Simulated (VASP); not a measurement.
# TiCo2 (Fd-3m) in VASP: notebook

The runs below take TiCo2 through single point, relaxation of cell and atoms, with LDA.

All numbers are computed with VASP 6.6.1; they aren't measurements. Logs are shortened: lines on timing, memory, paths and dates and some standing lists are left out, and cuts for length are marked.

## 1. The cell of the first run

Symmetry: Fd-3m, No. 227, cubic system. Conventional cell: a = 6.704 Å, b = 6.704 Å, c = 6.704 Å, α = 90.00°, β = 90.00°, γ = 90.00°. Ti (site symmetry -43m) has 12 Co at 2.78 Å and 4 Ti at 2.90 Å within 3.7 Å. Within 3.1 Å of Co (site symmetry -3m) lie 6 Co at 2.37 Å and 6 Ti at 2.78 Å.

## 2. Single point, LDA, collinear spin, ferromagnetic start

File INCAR:

```
PREC     = Accurate       # precision mode
ENCUT    = 520            # plane-wave cutoff, eV
EDIFF    = 1E-6           # SCF threshold, eV
ISMEAR   = 0              # smearing method
SIGMA    = 0.1            # smearing width, eV
LREAL    = False          # projectors in reciprocal space
LASPH    = True           # aspherical terms in the spheres
NELM     = 150            # most SCF steps
ALGO     = Normal         # electronic algorithm
ISIF     = 2              # what is computed and relaxed
LWAVE    = False          # write WAVECAR
LCHARG   = False          # write CHGCAR
ISPIN    = 2              # spin polarisation
MAGMOM   = 0 0 3 3 3 3    # initial moments
LORBIT   = 11             # projections on sites
LMAXMIX  = 4              # l up to which the mixer works
NBANDS   = 43             # bands
```

File KPOINTS:

```
Automatic mesh
0
Gamma
  6 6 6
```

File POSCAR:

```
TiCo2
1.0
    0.0000000000      3.3520000000      3.3520000000
    3.3520000000      0.0000000000      3.3520000000
    3.3520000000      3.3520000000      0.0000000000
Ti Co
2 4
Direct
    0.5000000000      0.5000000000      0.5000000000
    0.7500000000      0.7500000000      0.7500000000
    0.1250000000      0.1250000000      0.1250000000
    0.6250000000      0.1250000000      0.1250000000
    0.1250000000      0.1250000000      0.6250000000
    0.1250000000      0.6250000000      0.1250000000
```

Potentials or basis: VASP PAW LDA potentials, release 64 (Ti_sv, Co).

The run is started by

```sh
cat potpaw_LDA.64/Ti_sv/POTCAR potpaw_LDA.64/Co/POTCAR > POTCAR
mpirun -np 1 vasp_std > vasp.out
```

OUTCAR:

```text
PREC = Accurate
   ENCUT = 520
   EDIFF = 1E-6
   ISMEAR = 0
   LREAL = False
   LASPH = True
   NELM = 150
   ISIF = 2
   ISPIN = 2
   LORBIT = 11

 ion  position               nearest neighbor table
   1  0.500  0.500  0.500-   3 2.78   5 2.78   6 2.78   3 2.78   4 2.78   5 2.78   3 2.78   4 2.78
                             6 2.78   4 2.78   5 2.78   6 2.78   2 2.90   2 2.90   2 2.90   2 2.90
   2  0.750  0.750  0.750-   4 2.78   5 2.78   6 2.78   3 2.78   4 2.78   6 2.78   3 2.78   4 2.78
                             5 2.78   3 2.78   5 2.78   6 2.78   1 2.90   1 2.90   1 2.90   1 2.90
   3  0.125  0.125  0.125-   4 2.37   5 2.37   6 2.37   5 2.37   6 2.37   4 2.37   1 2.78   2 2.78
                             1 2.78   2 2.78   1 2.78   2 2.78
   4  0.625  0.125  0.125-   3 2.37   5 2.37   6 2.37   3 2.37   5 2.37   6 2.37   2 2.78   1 2.78
                             1 2.78   2 2.78   2 2.78   1 2.78
   5  0.125  0.125  0.625-   3 2.37   3 2.37   4 2.37   6 2.37   6 2.37   4 2.37   1 2.78   2 2.78
                             1 2.78   2 2.78   1 2.78   2 2.78
   6  0.125  0.625  0.125-   3 2.37   5 2.37   3 2.37   4 2.37   5 2.37   4 2.37   2 2.78   1 2.78
                             2 2.78   2 2.78   1 2.78   1 2.78

  LATTYP: Found a face centered cubic cell.
 ALAT       =     6.7040000000

  Lattice vectors:

 A1 = (   0.0000000000,   3.3520000000,   3.3520000000)
 A2 = (   3.3520000000,   0.0000000000,   3.3520000000)
 A3 = (   3.3520000000,   3.3520000000,   0.0000000000)

Analysis of symmetry for initial positions (statically):
=====================================================================
 Subroutine PRICEL returns:
 Original cell was already a primitive cell.

 Routine SETGRP: Setting up the symmetry group for a
 face centered cubic supercell.

 Subroutine GETGRP returns: Found 48 space group operations
 (whereof 24 operations were pure point group operations)
 out of a pool of 48 trial point group operations.

The static configuration has the point symmetry T_d .
 The point group associated with its full space group is O_h .

Analysis of symmetry for dynamics (positions and initial velocities):
=====================================================================
 Subroutine PRICEL returns:
 Original cell was already a primitive cell.

 Routine SETGRP: Setting up the symmetry group for a
 face centered cubic supercell.

 Subroutine GETGRP returns: Found 48 space group operations
 (whereof 24 operations were pure point group operations)
 out of a pool of 48 trial point group operations.

The dynamic configuration has the point symmetry T_d .
 The point group associated with its full space group is O_h .

Analysis of structural, dynamic, and magnetic symmetry:
=====================================================================
 Subroutine PRICEL returns:
 Original cell was already a primitive cell.

 Routine SETGRP: Setting up the symmetry group for a
 face centered cubic supercell.

 Subroutine GETGRP returns: Found 48 space group operations
 (whereof 24 operations were pure point group operations)
 out of a pool of 48 trial point group operations.

The overall configuration has the point symmetry T_d .
 The point group associated with its full space group is O_h .

 Subroutine INISYM returns: Found 48 space group operations
 (whereof 24 operations are pure point group operations),
 and found     1 'primitive' translations

----------------------------------------------------------------------------------------

                                     Primitive cell

  volume of cell :      75.3255

  direct lattice vectors                    reciprocal lattice vectors
     0.000000000  3.352000000  3.352000000    -0.149164678  0.149164678  0.149164678
     3.352000000  0.000000000  3.352000000     0.149164678 -0.149164678  0.149164678
     3.352000000  3.352000000  0.000000000     0.149164678  0.149164678 -0.149164678

  length of vectors
     4.740443861  4.740443861  4.740443861     0.258360801  0.258360801  0.258360801

  position of ions in fractional coordinates (direct lattice)
     0.500000000  0.500000000  0.500000000
     0.750000000  0.750000000  0.750000000
     0.125000000  0.125000000  0.125000000
     0.625000000  0.125000000  0.125000000
     0.125000000  0.125000000  0.625000000
     0.125000000  0.625000000  0.125000000

[... 54 lines left out ...]
   number of dos      NEDOS =    301   number of ions     NIONS =      6
   total plane-waves  NPLWV =  46656
   dimension x,y,z NGX =    36 NGY =   36 NGZ =   36
   dimension x,y,z NGXF=    72 NGYF=   72 NGZF=   72
   ions per type =               2   4
   NGX,Y,Z   is equivalent  to a cutoff of  12.63, 12.63, 12.63 a.u.
   NGXF,Y,Z  is equivalent  to a cutoff of  25.25, 25.25, 25.25 a.u.
 SYSTEM =  unknown system
   PREC   = accura    normal or accurate (medium, high low for compatibility)
   ISTART =      0    job   : 0-new  1-cont  2-samecut
   ICHARG =      2    charge: 1-file 2-atom 10-const
   ISPIN  =      2    spin polarized calculation?
   LNONCOLLINEAR =      F non collinear calculations
   LSORBIT =      F    spin-orbit coupling
   LASPH  =      T    aspherical Exc in radial PAW
   ENCUT  =  520.0 eV  38.22 Ry    6.18 a.u.   8.81  8.81  8.81*2*pi/ulx,y,z
   NELM   =    150;   NELMIN=  2; NELMDL= -5     # of ELM steps
   EDIFF  = 0.1E-05   stopping-criterion for ELM
   LREAL  =      F    real-space projection
   EDIFFG = 0.1E-04   stopping-criterion for IOM
   NSW    =      0    number of steps for IOM
   IBRION =     -1    ionic relax: 0-MD 1-quasi-New 2-CG
   NFREE  =      0    steps in history (QN), initial steepest desc. (CG)
   ISIF   =      2    stress and relaxation
   ISYM   =      2    0-nonsym 1-usesym 2-fastsym
   POTIM  = 0.5000    time-step for ionic-motion
   TEBEG  =    0.0;   TEEND  =   0.0 temperature during run
   PSTRESS=    0.0 pullay stress
   NELECT =      60.0000    total number of electrons
   NUPDOWN=      -1.0000    fix difference up-down
   EMIN   =  10.00;   EMAX   =-10.00  energy-range for DOS
   EFERMI =   0.00;   METHOD = LEGACY
   ISMEAR =     0;   SIGMA  =   0.10  broadening in eV -4-tet -1-fermi 0-gaus
   EFERMI_NEDOS =   21; number of points for ismear=-14 and -15
   IALGO  =     38    algorithm
   IMIX   =      4    mixing-type and parameters
     AMIX     =   0.40;   BMIX     =  1.00
     AMIX_MAG =   1.60;   BMIX_MAG =  1.00
  volume/ion in A,a.u.               =      12.55        84.72
  Fermi-wavevector in a.u.,A,eV,Ry     =   1.517555  2.867764 31.333871  2.302975
  Thomas-Fermi vector in A             =   2.626795
   LORBIT       =     11    0 simple, 1 ext, 2 COOP (PROOUT), +10 PAW based schemes
   GGA     = CA    functional components
   LHFCALC =     F    Hartree Fock is set to
   AEXX    =    0.0000 exact exchange contribution
   IVDW    =     0    specifies the selected vdW correction
   LEPSILON=     F    determine dielectric tensor
   LRPA    =     F    only Hartree local field effects (RPA)
 spin polarized calculation
 Gauss-broadening in eV      SIGMA  =   0.10
  energy-cutoff  :      520.00
  volume of cell :       75.33
 maximum number of plane-waves:      2085
   NGX = 17   NGY = 17   NGZ = 17

 number of electron      60.0000021 magnetization       0.0014483

 number of electron      60.0000021 magnetization      -0.0001861

 Free energy of the ion-electron system (eV)
  ---------------------------------------------------
  ext. energy  EPLUGINS =         0.00000000
  ---------------------------------------------------
  free energy    TOTEN  =       -51.62213896 eV

  energy without entropy =      -51.57303010  energy(sigma->0) =      -51.59758453

 E-fermi :   9.5564     XC(G=0): -13.0939

 val. band max:        9.5551409925   @ k =  -0.3333   0.3333   0.1667
 cond. band min:       9.5591741442   @ k =  -0.3333   0.1667   0.0000
 fundamental gap:      0.0040331517
 Fermi energy:         9.5563727232

 spin component 1

 k-point     1 :       0.0000    0.0000    0.0000
  band No.  band energies     occupation
      1     -46.9540      1.00000
      2     -46.8680      1.00000
      3     -23.6269      1.00000
      4     -23.6269      1.00000
      5     -23.6269      1.00000
      6     -23.4385      1.00000
[... 709 lines left out ...]
     41      11.8650      0.00000
     42      11.8650      0.00000
 Fermi energy:         9.5563727232

 spin component 2

 k-point     1 :       0.0000    0.0000    0.0000
  band No.  band energies     occupation
      1     -46.9540      1.00000
      2     -46.8681      1.00000
      3     -23.6269      1.00000
      4     -23.6269      1.00000
      5     -23.6269      1.00000
      6     -23.4386      1.00000
[... 709 lines left out ...]
     41      11.8649      0.00000
     42      11.8649      0.00000
 [bands above 42 left out]

------------------------ aborting loop because EDIFF is reached ----------------------------------------

  FORCE on cell =-STRESS in cart. coord.  units (eV):
  Direction    XX          YY          ZZ          XY          YZ          ZX
  --------------------------------------------------------------------------------------
  -------------------------------------------------------------------------------------
  Total       -9.3868544     -9.3868544     -9.3868544      0.0000000      0.0000000     -0.0000000
  in kB     -199.6588835   -199.6588835   -199.6588835      0.0000000      0.0000000     -0.0000000
  external PRESSURE =    -199.6588835 kB  Pullay stress =       0.0000000 kB

 VOLUME and BASIS-vectors are now :
 -----------------------------------------------------------------------------
  energy-cutoff  :      520.00
  volume of cell :       75.33
      direct lattice vectors                 reciprocal lattice vectors
     0.000000000  3.352000000  3.352000000    -0.149164678  0.149164678  0.149164678
     3.352000000  0.000000000  3.352000000     0.149164678 -0.149164678  0.149164678
     3.352000000  3.352000000  0.000000000     0.149164678  0.149164678 -0.149164678

 POSITION                                       TOTAL-FORCE (eV/Angst)
 -----------------------------------------------------------------------------------
      3.35200      3.35200      3.35200         0.000000      0.000000     -0.000000
      5.02800      5.02800      5.02800        -0.000000      0.000000      0.000000
      0.83800      0.83800      0.83800         0.000000     -0.000000      0.000000
      0.83800      2.51400      2.51400         0.000000     -0.000000      0.000000
      2.51400      2.51400      0.83800         0.000000     -0.000000      0.000000
      2.51400      0.83800      2.51400         0.000000     -0.000000      0.000000
 -----------------------------------------------------------------------------------
    total drift:                                0.000000      0.000000      0.000000

  FREE ENERGIE OF THE ION-ELECTRON SYSTEM (eV)
  ---------------------------------------------------
  free  energy   TOTEN  =       -51.6221389584 eV

  energy  without entropy=      -51.5730300995  energy(sigma->0) =      -51.59758453

 total charge

# of ion       s       p       d       tot
------------------------------------------
    1        2.217   6.141   1.833  10.190
    2        2.217   6.141   1.833  10.190
    3        0.533   0.540   7.323   8.397
    4        0.533   0.540   7.323   8.397
    5        0.533   0.540   7.323   8.397
    6        0.533   0.540   7.323   8.397
--------------------------------------------------
tot          6.566  14.443  32.958  53.967

 magnetization (x)

# of ion       s       p       d       tot
------------------------------------------
    1       -0.000  -0.000  -0.000  -0.000
    2       -0.000  -0.000  -0.000  -0.000
    3        0.000   0.000   0.000   0.000
    4        0.000   0.000   0.000   0.000
    5        0.000   0.000   0.000   0.000
    6        0.000   0.000   0.000   0.000
--------------------------------------------------
tot         -0.000   0.000  -0.000  -0.000
```

Wall time 72 s (1 thread of Intel Xeon 6975P-C (Granite Rapids), shared host); peak memory 0.22 GiB.

What came out:

```
Free energy                                           : -51.6221 eV
Pressure                                              : -20.0 GPa
Band gap on the k mesh                                : zero (filled and empty bands overlap)
Net moment                                            : 0.00 μB per cell
Valence electrons inside the program's atomic spheres : Ti 10.19; Co 8.40
```

Levels at points of the mesh, in eV from the Fermi level:
Spin up:
```csv
k point,band 27,band 28,band 29,band 30,band 31,band 32,band 33,band 34
"(0.00, 0.00, 0.00)",-0.59,-0.59,-0.52,-0.52,-0.52,0.75,0.75,0.75
"(0.50, 0.00, 0.00)",-0.58,-0.36,-0.36,0.12,0.12,0.54,0.54,0.75
"(0.50, 0.50, 0.00)",-0.54,-0.54,-0.49,-0.49,-0.03,-0.03,0.83,0.83
```
Spin down:
| k point | band 27 | band 28 | band 29 | band 30 | band 31 | band 32 | band 33 | band 34 |
| --- | --- | --- | --- | --- | --- | --- | --- | --- |
| (0.00, 0.00, 0.00) | -0.59 | -0.59 | -0.52 | -0.52 | -0.52 | 0.75 | 0.75 | 0.75 |
| (0.50, 0.00, 0.00) | -0.58 | -0.36 | -0.36 | 0.12 | 0.12 | 0.54 | 0.54 | 0.75 |
| (0.50, 0.50, 0.00) | -0.54 | -0.54 | -0.49 | -0.49 | -0.03 | -0.03 | 0.83 | 0.83 |

Caveat: the cell stands under tension; the moments typed at the start vanished in this run.

## 3. Relaxation of cell and atoms, LDA

This run uses another cell than the first one, of 11.38 Å³/atom.

File INCAR:

```
PREC = Accurate
ENCUT = 600
EDIFF = 1E-6
ISMEAR = -1
SIGMA = 0.15
LREAL = False
LASPH = True
NELM = 60
ALGO = Fast
ISIF = 3
LWAVE = False
LCHARG = False
IBRION = 2
NSW = 80
EDIFFG = -0.001
```

File KPOINTS:

```
Automatic mesh
0
Gamma
  10 10 10
```

POSCAR, as its differences from that of step 2:

```diff
@@ -2,5 +2,5 @@
 1.0
-    0.0000000000      3.3520000000      3.3520000000
-    3.3520000000      0.0000000000      3.3520000000
-    3.3520000000      3.3520000000      0.0000000000
+    0.0000000000      3.2437359040      3.2437359040
+    3.2437359040      0.0000000000      3.2437359040
+    3.2437359040      3.2437359040      0.0000000000
 Ti Co
```

Potentials or basis: VASP PAW LDA potentials, release 64 (Ti_sv, Co).

The run is started by

```sh
cat potpaw_LDA.64/Ti_sv/POTCAR potpaw_LDA.64/Co/POTCAR > POTCAR
mpirun -np 1 vasp_std > vasp.out
```

Wall time 8.4 min (1 thread of Intel Xeon 6975P-C (Granite Rapids), shared host); peak memory 0.29 GiB.

The run converged. Its results:

| Property | Result |
| --- | --- |
| Free energy | -52.3842 eV |
| Relaxed volume | 11.39 Å³/atom |
| Relaxed cell | a = 4.589 Å, b = 4.589 Å, c = 4.589 Å, α = 60.00°, β = 60.00°, γ = 60.00° |
| Space group after relaxing (to 0.1 Å) | Fd-3m (No. 227) |
| Energy gained by relaxing | 0.0 meV/atom |
| Ionic steps | 6 |
| Pressure after relaxing | 0.0 GPa |
| Band gap on the k mesh | zero (bands 30 and 31 overlap by 0.84 eV) |

The path:
```
step  energy change (eV)  largest force (eV/Å)  pressure (GPa)  volume (Å³)
   1              0.0000                0.0000            0.27        68.26
   2              0.0000                0.0000           -0.40        68.45
   3             -0.0001                0.0000           -0.06        68.35
   4             -0.0001                0.0000            0.03        68.34
   5             -0.0001                0.0000           -0.03        68.34
   6             -0.0001                0.0000           -0.01        68.34
```

Final structure:
```
Ti Co
1.0
     0.00000    3.24500    3.24500
     3.24500    0.00000    3.24500
     3.24500    3.24500    0.00000
Ti Co
2 4
Direct
  0.50000 0.50000 0.50000
  0.75000 0.75000 0.75000
  0.12500 0.12500 0.12500
  0.62500 0.12500 0.12500
  0.12500 0.12500 0.62500
  0.12500 0.62500 0.12500
```

Levels at points of the mesh, in eV from the Fermi level:
```
           k point  band 28  band 29  band 30  band 31  band 32  band 33
(0.00, 0.00, 0.00)    -0.67    -0.59    -0.59    -0.59     0.89     0.89
(0.50, 0.00, 0.00)    -0.39    -0.39     0.14     0.14     0.63     0.63
(0.50, 0.50, 0.00)    -0.60    -0.56    -0.56     0.00     0.00     0.97
```

Caveat: the run has no spin polarisation. Spin polarisation is off, so any magnetic state and its effect on volume and gap are missing.

(Continued in part 2 of 2.)
